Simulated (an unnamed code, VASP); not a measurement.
**Two plane-wave programs on CuI**

```
Cu I
1.0
     3.20455   -3.46128    0.00000
     3.20455    3.46128    0.00000
     0.00000    0.00000    4.43466
Cu I
2 2
Direct
  0.41069 0.58931 0.75000
  0.58931 0.41069 0.25000
  0.79241 0.20759 0.75000
  0.20759 0.79241 0.25000
```

Alike in both runs: functional BLYP; dispersion D3(BJ); k mesh 4 × 4 × 4; no spin polarisation.

The unnamed code relaxed the structure, and its values are those at the end. VASP's run is a single point on that final structure, the one shown.

|  | VASP | unnamed code |
| --- | --- | --- |
| version | VASP 6.6.1 | unnamed code |
| potentials or method | VASP PAW PBE potentials, release 64 (Cu, I), cutoff 600 eV | plane waves, PAW |
| occupations | gaussian, width 0.01 eV | fixed |
| valence electrons in the cell | 36 | 72 |

```tsv
	VASP	unnamed code	unnamed code less VASP
pressure (GPa)	0.2	0.0	-0.22
rms of the force components (eV/Å)	0.007	0.002	-0.0043
```

VASP's potentials were made for PBE, not for BLYP. VASP's potentials hold 36 valence electrons a cell and the unnamed code's 72, so a difference there can come from the potentials and not from the codes.

Spin-orbit coupling is off throughout.
